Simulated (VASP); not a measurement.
Input of a VASP 6.6.1 run:

POSCAR

```
Ti
1.0
    2.9358214175      0.0000000000      0.0000000000
   -1.4679107088      2.5424959285      0.0000000000
    0.0000000000      0.0000000000      9.2734582503
Ti
4
Direct
    0.0000000000      0.0000000000      0.0000000000
    0.3333333333      0.6666666667      0.2500000000
    0.0000000000      0.0000000000      0.5000000000
    0.6666666667      0.3333333333      0.7500000000
```

The input INCAR.step1:

```
PREC = Accurate ; ENCUT = 550
ISMEAR = 0 ; SIGMA = 0.1
LREAL = False ; LASPH = True
NELM = 120 ; GGA = PE
ALGO = Normal ; EDIFF = 1E-5
LWAVE = True ; LCHARG = False
GGA_COMPAT = False ; IBRION = 2
ISIF = 3 ; EDIFFG = -0.005
NELMIN = 4 ; NSW = 100
KPAR = 4
```

Contents of INCAR.step2:

```
PREC = Accurate ; ENCUT = 550
EDIFF = 1E-7 ; ISMEAR = 0
SIGMA = 0.1 ; LREAL = False
LASPH = True ; NELM = 120
ALGO = Normal ; ISIF = 3
LWAVE = False ; LCHARG = False
METAGGA = R2SCAN ; LMIXTAU = True
IBRION = 2 ; NSW = 65
EDIFFG = -0.01 ; ISTART = 1
GGA_COMPAT = False ; NELMIN = 4
KPAR = 4
```

The input KPOINTS:

```
Automatic mesh
0
Gamma
  18 18 5
```

Potentials or basis: VASP PAW PBE potentials, release 64 (Ti_sv).

Run with:

```bash
$ cat potpaw_PBE.64/Ti_sv/POTCAR > POTCAR
$ cp INCAR.step1 INCAR
$ mpirun -np 4 vasp_std > vasp.out
$ cp INCAR.step2 INCAR
$ mpirun -np 4 vasp_std > vasp.out
```

(1) What does it give for the band gap on the k mesh?

(2) Estimate the space group after relaxing (to 0.1 Å).

(3) Predict the relaxed cell.

(4) What does it give for the relaxed volume?

## Answers

(1) zero (bands 24 and 25 overlap by 1.30 eV).

(2) P6_3/mmc (No. 194).

(3) a = 2.935 Å, b = 2.935 Å, c = 9.371 Å, α = 90.00°, β = 90.00°, γ = 120.00°.

(4) 17.48 Å³/atom.

Caveat: the PAW data sets were made with another functional, which shifts forces and pressure a little.

Time and hardware: the r2SCAN cell relaxation behind this (4 atoms in its input) needed 63 min of wall time on 4 MPI ranks of virtual AMD Turin. The host was shared, so the time is rough.
